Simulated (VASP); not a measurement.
Runs of VASP 6.6.1 on Pb. The structure is that of space group Fm-3m (No. 225), or close to it. The cells are those of the table. 

```csv
level,spin,cell,k mesh,cutoff (eV),smearing,grid for exact exchange (PRECFOCK),share of exact exchange,screening parameter,gap on the mesh (eV),pressure (GPa)
PBEsol,off,"a = 3.500, b = 3.500, c = 3.535 Å, angles 59.7, 59.7, 59.3°, 1 atom",8 × 8 × 8,500,fermi-dirac 0.05 eV,-,-,-,none,-0.4
r2SCAN50,off,"a = 3.546 Å, angles 60.0°, 1 atom",5 × 5 × 5,520,fermi-dirac 0.05 eV,Normal,0.5,-,none,-3.0
PBEsol,off,"a = 3.500 Å, angles 60.0°, 1 atom",8 × 8 × 8,500,fermi-dirac 0.05 eV,-,-,-,none,-0.4
PBE0+D3(BJ),off,"a = 3.500 Å, angles 60.0°, 1 atom",7 × 7 × 7,520,methfessel-paxton 0.15 eV,Normal,0.25,-,none,(b)
r2SCANh,off,"a = 3.500 Å, angles 60.0°, 1 atom",7 × 7 × 7,520,fermi-dirac 0.15 eV,Normal,0.1,-,none,1.4
PBEsol,off,"a = 3.500, b = 3.500, c = 3.465 Å, angles 60.3, 60.3, 60.7°, 1 atom",8 × 8 × 8,500,fermi-dirac 0.05 eV,-,-,-,none,-0.4
PBEsol,off,"a = 3.501, b = 3.501, c = 3.570 Å, angles 59.3, 59.3, 58.7°, 1 atom",8 × 8 × 8,500,fermi-dirac 0.05 eV,-,-,-,none,-0.4
BHLYP,off,"a = 3.546 Å, angles 60.0°, 1 atom",5 × 5 × 5,520,fermi-dirac 0.05 eV,Normal,0.5,-,none,0.3
r2SCAN50,off,"a = 3.569 Å, angles 60.0°, 1 atom",5 × 5 × 5,520,fermi-dirac 0.05 eV,Normal,0.5,-,none,-3.7
PBE-based screened hybrid with 25 % exact exchange,off,"a = 3.500 Å, angles 60.0°, 1 atom",7 × 7 × 7,400,fermi-dirac 0.1 eV,Normal,0.25,0.3 1/Å,none,(c)
BHLYP,off,"a = 3.569 Å, angles 60.0°, 1 atom",5 × 5 × 5,520,fermi-dirac 0.05 eV,Normal,0.5,-,none,-0.6
PBE0,"non-collinear, zero start, SOC","a = 3.500 Å, angles 60.0°, 1 atom",4 × 4 × 4,520,fermi-dirac 0.05 eV,Normal,0.25,-,-,(a)
```

Alike in all rows: task single point; potentials or basis VASP PAW PBE potentials, release 64 (Pb_d).

Question: Estimate the missing entries.

Answer: (a) -0.2; (b) -1.3; (c) 1.7.

Caveats: some runs use coarse meshes; the PAW data sets were made with another functional, which shifts forces and pressure a little; spin-orbit coupling is left out, which moves the levels of the heavy elements (at least some runs); a moment this small can come from the mesh or the smearing (at least some runs).

A k mesh can miss the band edges, and rows without SOC leave out spin-orbit coupling on Pb.

A gap of «none» marks levels without a gap at the run's occupations.

Run times: 12 timed runs behind this took 19 s to 49 min of wall time each (median 5 min), on one MPI rank of various AMD EPYC and Intel Xeon processors. Among them: PBEsol single point (4 runs), 19 to 59 s each; r2SCAN50 single point (2 runs), 3.2 min each; BHLYP single point (2 runs), 6.7 to 7.9 min each; PBE0+D3(BJ) single point, 18 min; r2SCANh single point, 19 min; PBE0 single point with spin-orbit coupling, 49 min. Launch command of the longest: `mpirun -np 1 vasp_ncl > vasp.out`. The times give a sense of scale, and aren't a controlled comparison. The hosts were shared with other jobs, which can slow a run.
